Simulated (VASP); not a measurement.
Input of a VASP 6.6.1 run:

Contents of INCAR:

```
  PREC = Accurate
  ENCUT = 520
  EDIFF = 1E-6
  ISMEAR = 0
  SIGMA = 0.05
  LREAL = Auto
  LASPH = T
  NELM = 60
  ALGO = Normal
  ISIF = 2
  LWAVE = F
  LCHARG = F
  GGA = PE
  IVDW = 12
  NELECT = 184.0
  NBANDS = 116
```

KPOINTS

```
Automatic mesh
0
Gamma
  2 2 2
```

Contents of POSCAR:

```
Si12NO22
1.0
   -2.4457500000      4.2361630000      5.3885000000
    4.8915000000      0.0000000000      5.3885000000
    4.8915000000      8.4723270000      0.0000000000
Si O N
12 22 1
Direct
    0.0983268491      0.5639165258      0.9473726836
    0.4023175547      0.9228773418      0.0393655735
    0.0122894608     -0.0172291069      0.2738975986
    0.0869780200      0.5550682028      0.4453443930
    0.3581785361      1.0943992516      0.5041171471
    0.0037218794     -0.0020392214      0.7822084694
    0.6184156291      0.0655893444      0.1895019883
    0.9001336487      0.4140403708      0.2737697059
    0.5286415074      0.3766669988      0.5016234265
    0.5913137712      0.0992439660      0.7240705615
    0.8990588811      0.4372802808      0.7824564031
    0.5042267233      0.5005116853      0.0081271730
    0.3222870379      0.4550769370      0.9728886083
    0.9278278546      0.4815215561      0.0960868542
    0.9334090216      0.1734710521      0.3472009963
    0.1849636816      0.0372852070      0.1226238703
    0.5827872513      0.9664784409      0.0781635379
    0.6050696801      0.3039636511      0.1234819572
    0.3129043837      0.3933224779      0.4679881472
    0.9244186115      0.5011663949      0.6007141444
    0.9178127195      0.1973862977      0.8493486955
    0.5675699398      1.1098743114      0.5459604109
    0.5456273983      0.3511465950      0.6686454173
    0.8275401366      0.9446192994      0.2366901056
    0.4344340017      0.0478809167      0.3437197195
    0.6643604957      0.5034388443      0.3619683199
    0.0544350835      0.4935541213      0.3136857481
    0.1055075228      0.7839478956      0.3937485413
    0.8105551182      0.9788360131      0.7361482099
    0.4174326709      0.0165297109      0.8588527314
    0.4186353725      0.6839683848      0.0890695652
    0.6762039170      0.5589405934      0.8550268282
    0.0763639263      0.5027658844      0.8087131815
    0.0502135914      0.8046083199      0.9218191837
    0.1933721227      0.0014598554      0.6338199023
```

Potentials or basis: VASP PAW PBE potentials, release 64 (Si, O, N).

Run with:

```sh
$ cat potpaw_PBE.64/Si/POTCAR potpaw_PBE.64/O/POTCAR potpaw_PBE.64/N/POTCAR > POTCAR
$ mpirun -np 1 vasp_std > vasp.out
```

Estimate the dispersion energy per atom.

-0.147 eV.

What does it give for the largest force?

0.089 eV/Å.

Forces in eV/Å, atoms in the order of the input:
```
Si  -0.012  0.006 -0.018
Si   0.004 -0.024  0.008
Si   0.006  0.021 -0.008
Si  -0.027  0.009  0.013
Si   0.006  0.032 -0.083
Si  -0.029 -0.016  0.011
Si  -0.011  0.025 -0.027
Si   0.029 -0.026  0.009
Si   0.018 -0.062  0.003
Si  -0.024 -0.010 -0.013
Si  -0.001 -0.038 -0.004
Si   0.012  0.023 -0.002
O    0.004  0.004 -0.002
O   -0.013 -0.007  0.017
O   -0.001 -0.005 -0.008
O    0.002  0.005  0.002
O    0.004 -0.009 -0.006
O   -0.003 -0.015  0.008
O    0.023 -0.010 -0.003
O    0.007  0.020 -0.007
O   -0.015 -0.006 -0.013
O   -0.006 -0.003 -0.009
O    0.051  0.061  0.026
O    0.000  0.009  0.008
O   -0.028 -0.018  0.028
O   -0.017 -0.009  0.045
O    0.006 -0.005 -0.010
O    0.007 -0.013  0.017
O   -0.011  0.043  0.023
O    0.004  0.008 -0.024
O   -0.008 -0.001 -0.005
O   -0.003  0.004  0.001
O    0.007 -0.005  0.019
O   -0.002 -0.003  0.000
N    0.021  0.012  0.007
```

Caveat: the k points lie up to 0.47 Å⁻¹ apart; the cell carries a net charge on a neutralising background, which shifts energy and pressure.

Run time: the PBE+D3(BJ) single point behind this (35 atoms in its input) took 27 min of wall time on one MPI rank of Intel Xeon 8481C. The host was shared with other jobs.
